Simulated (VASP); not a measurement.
# GaSb in VASP: further runs

The runs below take GaSb through single point, with PBE+D3(BJ).

All numbers are computed with VASP 6.6.1; they aren't measurements. Logs are shortened: lines on timing, memory, paths and dates and some standing lists are left out, and cuts for length are marked.

## (1) The cell of the first run

The cell holds a slab with vacuum, 4 atoms: a = 4.349 Å, b = 4.349 Å, c = 18.910 Å, α = 90.00°, β = 90.00°, γ = 120.00°.

## (2) Single point, PBE+D3(BJ) (layers slid over each other)

INCAR

```
SYSTEM = GaSb
  ALGO = Normal
  DIPOL = 0.5 0.5 0.376
  EDIFF = 1E-6
  ENCUT = 400
  GGA = PE
  GGA_COMPAT = .False.
  IDIPOL = 3
  ISIF = 2
  ISMEAR = 0
  IVDW = 12
  LASPH = .True.
  LCHARG = .True.
  LDIPOL = .True.
  LELF = .True.
  LREAL = .False.
  LVACPOTAV = .True.
  LVHAR = .True.
  LWAVE = .False.
  NBANDS = 26
  NELM = 120
  NELMDL = -8
  PREC = Accurate
  SIGMA = 0.05
```

KPOINTS

```
k-points
0
Gamma
  6 6 1
  0 0 0
```

POSCAR

```
GaSb
1.0
    4.3491655765      0.0000000000      0.0000000000
   -2.1745827882      3.7664878745      0.0000000000
    0.0000000000      0.0000000000     18.9102903910
Ga Sb
2 2
Direct
    0.3333333333      0.6666666667      0.2752546411
    0.4444444444      1.8888888889      0.5134923997
    0.6666666667      0.3333333333      0.2379656741
    0.7777777778      1.5555555556      0.4762034326
```

Potentials or basis: VASP PAW PBE potentials, release 64 (Ga_d, Sb).

On the command line:

```bash
$ cat potpaw_PBE.64/Ga_d/POTCAR potpaw_PBE.64/Sb/POTCAR > POTCAR
$ mpirun -np 1 vasp_std > vasp.out
```

OUTCAR:

```text
SYSTEM = GaSb
   EDIFF = 1E-6
   ENCUT = 400
   GGA = PE
   ISIF = 2
   ISMEAR = 0
   IVDW = 12
   LASPH = .True.
   LREAL = .False.
   NELM = 120
   NELMDL = -8
   PREC = Accurate
 IVDW          = 12

 ion  position               nearest neighbor table
   1  0.333  0.667  0.275-   3 2.61   3 2.61   3 2.61
   2  0.444  0.889  0.513-   4 2.61   4 2.61   4 2.61
   3  0.667  0.333  0.238-   1 2.61   1 2.61   1 2.61
   4  0.778  0.556  0.476-   2 2.61   2 2.61   2 2.61

  LATTYP: Found a hexagonal cell.
 ALAT       =     4.3491655765
 C/A-ratio  =     4.3480272384

  Lattice vectors:

 A1 = (   4.3491655765,   0.0000000000,   0.0000000000)
 A2 = (  -2.1745827882,   3.7664878745,   0.0000000000)
 A3 = (   0.0000000000,   0.0000000000,  18.9102903910)

Analysis of symmetry for initial positions (statically):
=====================================================================
 Subroutine PRICEL returns:
 Original cell was already a primitive cell.

 Routine SETGRP: Setting up the symmetry group for a
 hexagonal supercell.

 Subroutine GETGRP returns: Found  2 space group operations
 (whereof  2 operations were pure point group operations)
 out of a pool of 24 trial point group operations.

The static configuration has the point symmetry C_1h.

Analysis of symmetry for dynamics (positions and initial velocities):
=====================================================================
 Subroutine PRICEL returns:
 Original cell was already a primitive cell.

 Routine SETGRP: Setting up the symmetry group for a
 hexagonal supercell.

 Subroutine GETGRP returns: Found  2 space group operations
 (whereof  2 operations were pure point group operations)
 out of a pool of 24 trial point group operations.

The dynamic configuration has the point symmetry C_1h.

 Subroutine INISYM returns: Found  2 space group operations
 (whereof  2 operations are pure point group operations),
 and found     1 'primitive' translations

----------------------------------------------------------------------------------------

                                     Primitive cell

  volume of cell :     309.7710

  direct lattice vectors                    reciprocal lattice vectors
     4.349165576  0.000000000  0.000000000     0.229929163  0.132749664  0.000000000
    -2.174582788  3.766487875  0.000000000     0.000000000  0.265499328  0.000000000
     0.000000000  0.000000000 18.910290391     0.000000000  0.000000000  0.052881261

  length of vectors
     4.349165576  4.349165576 18.910290391     0.265499328  0.265499328  0.052881261

  position of ions in fractional coordinates (direct lattice)
     0.333333333  0.666666667  0.275254641
     0.444444444  0.888888889  0.513492400
     0.666666667  0.333333333  0.237965674
     0.777777778  0.555555556  0.476203433

  ion indices of the primitive-cell ions
   primitive index   ion index
                 1           1
                 2           2
                 3           3
                 4           4

----------------------------------------------------------------------------------------

 KPOINTS: k-points

Automatic generation of k-mesh.
 Grid dimensions read from file:
 generate k-points for:    6    6    1

 Generating k-lattice:

  Cartesian coordinates                     Fractional coordinates (reciprocal lattice)
     0.038321527  0.022124944  0.000000000     0.166666667  0.000000000  0.000000000
     0.000000000  0.044249888  0.000000000     0.000000000  0.166666667  0.000000000
     0.000000000  0.000000000  0.052881261     0.000000000  0.000000000  1.000000000

  Length of vectors
     0.044249888  0.044249888  0.052881261

  Shift w.r.t. Gamma in fractional coordinates (k-lattice)
     0.000000000  0.000000000  0.000000000

 Subroutine IBZKPT returns following result:
 ===========================================

 Found     13 irreducible k-points:

 Following reciprocal coordinates:
            Coordinates               Weight
  0.000000  0.000000  0.000000      1.000000
  0.166667 -0.000000  0.000000      4.000000
  0.000000  0.166667  0.000000      2.000000
  0.333333  0.000000  0.000000      4.000000
  0.000000  0.333333  0.000000      2.000000
  0.500000 -0.000000  0.000000      2.000000
  0.000000  0.500000  0.000000      1.000000
  0.166667  0.166667  0.000000      4.000000
 -0.333333  0.166667  0.000000      2.000000
  0.333333  0.166667  0.000000      4.000000
 -0.166667  0.500000  0.000000      4.000000
  0.500000  0.333333  0.000000      4.000000
  0.333333  0.333333  0.000000      2.000000
   k-points           NKPTS =     13   k-points in BZ     NKDIM =     13   number of bands    NBANDS=     26
   number of dos      NEDOS =    301   number of ions     NIONS =      4
   total plane-waves  NPLWV =  98784
   dimension x,y,z NGX =    28 NGY =   28 NGZ =  126
   dimension x,y,z NGXF=    56 NGYF=   56 NGZF=  252
   ions per type =               2   2
[... 39 lines left out ...]
   AEXX    =    0.0000 exact exchange contribution
   IVDW    =    12    specifies the selected vdW correction
   LEPSILON=     F    determine dielectric tensor
   LRPA    =     F    only Hartree local field effects (RPA)
 non-spin polarized calculation
 Gauss-broadening in eV      SIGMA  =   0.05
  energy-cutoff  :      400.00
  volume of cell :      309.77
 maximum number of plane-waves:      5661
   NGX = 15   NGY = 15   NGZ = 61

 number of electron      36.0000025 magnetization

 dipolmoment           0.000000      0.000000     -0.081094 electrons x Angstroem

 Free energy of the ion-electron system (eV)
  ---------------------------------------------------
  ext. energy  EPLUGINS =         0.00000000
  ---------------------------------------------------
  free energy    TOTEN  =       -13.15339411 eV

  energy without entropy =      -13.15339410  energy(sigma->0) =      -13.15339411

 E-fermi :  -1.0061     XC(G=0):  -4.2362

 val. band max:       -1.1946644085   @ k =   0.3333   0.3333   0.0000
 cond. band min:      -0.8220214526   @ k =   0.0000   0.0000   0.0000
 fundamental gap:      0.3726429559
 Fermi energy:        -1.0060876847

 k-point     1 :       0.0000    0.0000    0.0000
  band No.  band energies     occupation
      1     -16.3044      2.00000
      2     -16.2508      2.00000
      3     -16.2505      2.00000
      4     -16.1901      2.00000
      5     -16.1888      2.00000
      6     -15.9157      2.00000
[... 18 lines left out ...]
     25       2.8731      0.00000
     26       2.8822      0.00000

 k-point     2 :       0.1667   -0.0000    0.0000
  band No.  band energies     occupation
      1     -16.3001      2.00000
      2     -16.2547      2.00000
      3     -16.2507      2.00000
      4     -16.1915      2.00000
      5     -16.1855      2.00000
      6     -15.9112      2.00000
[... 18 lines left out ...]
     25       3.3503      0.00000
     26       3.4054      0.00000

 k-point     3 :       0.0000    0.1667    0.0000
  band No.  band energies     occupation
      1     -16.2999      2.00000
      2     -16.2545      2.00000
      3     -16.2509      2.00000
      4     -16.1926      2.00000
      5     -16.1846      2.00000
      6     -15.9114      2.00000
[... 18 lines left out ...]
     25       3.3377      0.00000
     26       3.4144      0.00000

 k-point     4 :       0.3333    0.0000    0.0000
  band No.  band energies     occupation
      1     -16.2913      2.00000
      2     -16.2629      2.00000
      3     -16.2510      2.00000
      4     -16.1963      2.00000
      5     -16.1769      2.00000
      6     -15.9018      2.00000
[... 18 lines left out ...]
     25       4.6333      0.00000
     26       4.7594      0.00000
[... 177 lines left out ...]
      1     -16.2840      2.00000
      2     -16.2679      2.00000
      3     -16.2523      2.00000
      4     -16.1989      2.00000
      5     -16.1732      2.00000
      6     -15.8958      2.00000
[... 18 lines left out ...]
     25       4.4488      0.00000
     26       5.0230      0.00000

 k-point    12 :       0.5000    0.3333    0.0000
  band No.  band energies     occupation
      1     -16.2850      2.00000
      2     -16.2675      2.00000
      3     -16.2522      2.00000
      4     -16.1978      2.00000
      5     -16.1738      2.00000
      6     -15.8950      2.00000
[... 18 lines left out ...]
     25       4.3167      0.00000
     26       5.0341      0.00000

 k-point    13 :       0.3333    0.3333    0.0000
  band No.  band energies     occupation
      1     -16.2771      2.00000
      2     -16.2735      2.00000
      3     -16.2534      2.00000
      4     -16.1987      2.00000
      5     -16.1727      2.00000
      6     -15.8887      2.00000
[... 18 lines left out ...]
     25       4.6402      0.00000
     26       4.9661      0.00000

------------------------ aborting loop because EDIFF is reached ----------------------------------------

 Edisp (eV)   -0.76542

 E8    (eV) :    -0.3686

  FORCE on cell =-STRESS in cart. coord.  units (eV):
  Direction    XX          YY          ZZ          XY          YZ          ZX
  --------------------------------------------------------------------------------------
  -------------------------------------------------------------------------------------
  Total      -0.24968    -0.13926    -0.28925    -0.00000     0.22729     0.00000
  in kB      -1.29140    -0.72028    -1.49602    -0.00000     1.17557     0.00000
  external pressure =       -1.17 kB  Pullay stress =        0.00 kB

 VOLUME and BASIS-vectors are now :
 -----------------------------------------------------------------------------
  energy-cutoff  :      400.00
  volume of cell :      309.77
      direct lattice vectors                 reciprocal lattice vectors
     4.349165576  0.000000000  0.000000000     0.229929163  0.132749664  0.000000000
    -2.174582788  3.766487875  0.000000000     0.000000000  0.265499328  0.000000000
     0.000000000  0.000000000 18.910290391     0.000000000  0.000000000  0.052881261

 POSITION                                       TOTAL-FORCE (eV/Angst)
 -----------------------------------------------------------------------------------
     -0.00000      2.51099      5.20515         0.000000      0.029210      0.103592
     -0.00000      3.34799      9.71029        -0.000000     -0.030815      0.054701
      2.17458      1.25550      4.50000        -0.000000     -0.081162     -0.043484
      2.17458      2.09249      9.00515         0.000000      0.082767     -0.114808
 -----------------------------------------------------------------------------------
    total drift:                               -0.000001      0.002472      0.001271

  FREE ENERGIE OF THE ION-ELECTRON SYSTEM (eV)
  ---------------------------------------------------
  free  energy   TOTEN  =       -13.9188097515 eV

  energy  without entropy=      -13.9188097494  energy(sigma->0) =      -13.91880975

 vacuum level on the upper side and lower side of the slab         2.951         3.847
```

It took 2.2 min on 1 thread of Intel Xeon (Emerald Rapids), shared host; peak memory 0.32 GiB.

What came out:

```
Free energy                : -13.9188 eV
Largest force              : 0.142 eV/Å
Band gap on the k mesh     : 0.37 eV (least direct gap 0.50 eV)
Dispersion energy per atom : -0.191 eV
```

Forces in eV/Å, atoms in the order of the input:
```
Ga   0.000  0.029  0.104
Ga   0.000 -0.031  0.055
Sb   0.000 -0.081 -0.043
Sb   0.000  0.083 -0.115
```

Caveat: the cell differs from its parent crystal (layers slid over each other); semilocal functionals underestimate gaps, and a narrow one can read as zero; spin-orbit coupling is left out, which moves the levels of the heavy elements.

## (3) Single point, PBE+D3(BJ) (layers slid over each other)

INCAR

```
ALGO = Normal
DIPOL = 0.5 0.5 0.376
EDIFF = 1E-6
ENCUT = 400
GGA = PE
GGA_COMPAT = F
IDIPOL = 3
ISIF = 2
ISMEAR = 0
IVDW = 12
LASPH = T
LCHARG = F
LDIPOL = T
LREAL = F
LWAVE = F
NBANDS = 26
NELM = 120
NELMDL = -8
PREC = Accurate
SIGMA = 0.05
```

KPOINTS

```
k-points
0
Gamma
  6 6 1
```

POSCAR

```
GaSb
1.0
    4.3491655765      0.0000000000      0.0000000000
   -2.1745827882      3.7664878745      0.0000000000
    0.0000000000      0.0000000000     18.9102903910
Ga Sb
2 2
Direct
    0.3333333333      0.6666666667      0.2752546411
    0.2222222222      1.1111111111      0.5134923997
    0.6666666667      0.3333333333      0.2379656741
    0.5555555556      0.7777777778      0.4762034326
```

Potentials or basis: VASP PAW PBE potentials, release 64 (Ga_d, Sb).

On the command line:

```bash
$ cat potpaw_PBE.64/Ga_d/POTCAR potpaw_PBE.64/Sb/POTCAR > POTCAR
$ mpirun -np 1 vasp_std > vasp.out
```

Run time: 2.4 min. Hardware: 1 thread of Intel Xeon (Emerald Rapids), shared host; peak memory 0.32 GiB.

The run converged. Its results:

```
Free energy                : -14.0142 eV
Largest force              : 0.274 eV/Å
Band gap on the k mesh     : 0.28 eV
Dispersion energy per atom : -0.191 eV
```

Forces on the atoms (eV/Å):
```
Ga   0.024  0.014  0.250
Ga   0.024  0.014  0.008
Sb   0.028  0.016  0.002
Sb  -0.076 -0.044 -0.260
```

Levels at points of the mesh, in eV from the valence-band top:
| k point | band 16 | band 17 | band 18 | band 19 | band 20 | band 21 |
| --- | --- | --- | --- | --- | --- | --- |
| (0.00, 0.00, 0.00) | -0.67 | -0.01 | 0.00 | 0.28 | 0.92 | 2.19 |
| (0.50, 0.00, 0.00) | -1.52 | -1.34 | -0.44 | 0.66 | 1.30 | 1.62 |
| (0.00, 0.50, 0.00) | -1.42 | -1.30 | -0.68 | 0.62 | 1.43 | 1.63 |

Caveat: the cell differs from its parent crystal (layers slid over each other); semilocal functionals underestimate gaps, and a narrow one can read as zero; spin-orbit coupling is left out, which moves the levels of the heavy elements.

## (4) Single point, PBE+D3(BJ) (layers slid over each other)

INCAR

```
PREC     = Accurate       # precision mode
ENCUT    = 400            # plane-wave cutoff, eV
EDIFF    = 1E-6           # SCF threshold, eV
ISMEAR   = 0              # smearing method
SIGMA    = 0.05           # smearing width, eV
LREAL    = False          # projectors in reciprocal space
LASPH    = True           # aspherical terms in the spheres
NELM     = 120            # most SCF steps
ALGO     = Normal         # electronic algorithm
ISIF     = 2              # what is computed and relaxed
LWAVE    = False          # write WAVECAR
LCHARG   = False          # write CHGCAR
LDIPOL   = True         
IDIPOL   = 3            
DIPOL    = 0.5 0.5 0.376
GGA      = PE             # functional
IVDW     = 12             # dispersion correction
NBANDS   = 26             # bands
GGA_COMPAT= False        
NELMDL   = -8
```

KPOINTS

```
Automatic mesh
0
Gamma
  6 6 1
```

POSCAR

```
GaSb
1.0
    4.3491655765      0.0000000000      0.0000000000
   -2.1745827882      3.7664878745      0.0000000000
    0.0000000000      0.0000000000     18.9102903910
Ga Sb
2 2
Direct
    0.3333333333      0.6666666667      0.2752546411
    0.2222222222      1.4444444444      0.5134923997
    0.6666666667      0.3333333333      0.2379656741
    0.5555555556      1.1111111111      0.4762034326
```

On the command line:

```bash
$ cat potpaw_PBE.64/Ga_d/POTCAR potpaw_PBE.64/Sb/POTCAR > POTCAR
$ mpirun -np 1 vasp_std > vasp.out
```

Run time: 1.8 min. Hardware: 1 thread of Intel Xeon 8481C, shared host; peak memory 0.32 GiB.

The run converged. Its results:

```yaml
Free_energy: -13.9323 eV
Largest_force: 0.208 eV/Å
Band_gap_on_the_k_mesh: 0.33 eV (least direct gap 0.44 eV)
Dispersion_energy_per_atom: -0.191 eV
```

Forces in eV/Å, atoms in the order of the input:
```
Ga   0.000 -0.005  0.136
Ga   0.000  0.056  0.054
Sb   0.000  0.095 -0.042
Sb   0.000 -0.147 -0.148
```

Levels at points of the mesh, in eV from the valence-band top:
```
           k point  band 14  band 15  band 16  band 17  band 18  band 19  band 20  band 21  band 22  band 23
(0.00, 0.00, 0.00)    -2.39    -0.60    -0.60    -0.11    -0.11     0.33     0.81     2.31     3.60     3.62
(0.50, 0.00, 0.00)    -5.85    -1.94    -1.49    -1.39    -0.52     0.66     1.16     1.74     2.23     5.20
(0.00, 0.50, 0.00)    -5.84    -1.94    -1.44    -1.35    -0.59     0.41     1.36     1.76     2.31     4.99
```

Caveat: the cell differs from its parent crystal (layers slid over each other); semilocal functionals underestimate gaps, and a narrow one can read as zero; spin-orbit coupling is left out, which moves the levels of the heavy elements.

## (5) Single point, PBE+D3(BJ) (layers slid over each other)

INCAR

```
ALGO = Normal
DIPOL = 0.5 0.5 0.376
EDIFF = 1E-6
ENCUT = 400
GGA = PE
GGA_COMPAT = F
IDIPOL = 3
ISIF = 2
ISMEAR = 0
IVDW = 12
LASPH = T
LCHARG = F
LDIPOL = T
LREAL = F
LWAVE = F
NBANDS = 26
NELM = 120
NELMDL = -8
PREC = Accurate
SIGMA = 0.05
```

KPOINTS

```
k-points
0
Gamma
  6 6 1
```

POSCAR

```
GaSb
1.0
    4.3491655765      0.0000000000      0.0000000000
   -2.1745827882      3.7664878745      0.0000000000
    0.0000000000      0.0000000000     18.9102903910
Ga Sb
2 2
Direct
    0.3333333333      0.6666666667      0.2752546411
    0.4444444444      1.2222222222      0.5134923997
    0.6666666667      0.3333333333      0.2379656741
    0.7777777778      0.8888888889      0.4762034326
```

On the command line:

```bash
$ cat potpaw_PBE.64/Ga_d/POTCAR potpaw_PBE.64/Sb/POTCAR > POTCAR
$ mpirun -np 1 vasp_std > vasp.out
```

It took 3.2 min on 1 thread of AMD EPYC (Zen 3), shared host; peak memory 0.29 GiB.

The run converged. Its results:

| Item | Value |
| --- | --- |
| Free energy | -13.9690 eV |
| Largest force | 0.178 eV/Å |
| Band gap on the k mesh | 0.46 eV |
| Dispersion energy per atom | -0.192 eV |

Forces in eV/Å, atoms in the order of the input:
```
Ga   0.029  0.017  0.158
Ga   0.015  0.009  0.006
Sb   0.002  0.001  0.006
Sb  -0.046 -0.027 -0.170
```

Levels at points of the mesh, in eV from the valence-band top:
```csv
k point,band 15,band 16,band 17,band 18,band 19,band 20,band 21,band 22
"(0.00, 0.00, 0.00)",-0.48,-0.48,-0.01,0.00,0.46,0.93,2.39,3.69
"(0.50, 0.00, 0.00)",-1.82,-1.33,-1.31,-0.36,0.61,1.37,1.83,2.39
"(0.00, 0.50, 0.00)",-1.82,-1.36,-1.11,-0.66,0.70,1.41,1.85,2.47
```

Caveat: the cell differs from its parent crystal (layers slid over each other); semilocal functionals underestimate gaps, and a narrow one can read as zero; spin-orbit coupling is left out, which moves the levels of the heavy elements.

## (6) Summary

| cell | gap on the mesh (eV) | largest force (eV/Å) |
| --- | --- | --- |
| as given, atomic positions A | 0.37 | 0.14 |
| as given, atomic positions B | 0.28 | 0.27 |
| as given, atomic positions C | 0.33 | 0.21 |
| as given, atomic positions D | 0.46 | 0.18 |

Alike in all rows: task single point; level PBE+D3(BJ); potentials or basis VASP PAW PBE potentials, release 64 (Ga_d, Sb); no spin polarisation; k mesh 6 × 6 × 1; cutoff (eV) 400; smearing gaussian 0.05 eV.

Caveats: semilocal functionals underestimate gaps, and a narrow one can read as zero; spin-orbit coupling is left out, which moves the levels of the heavy elements.

Absolute energies hang on the potentials; compare differences alone.
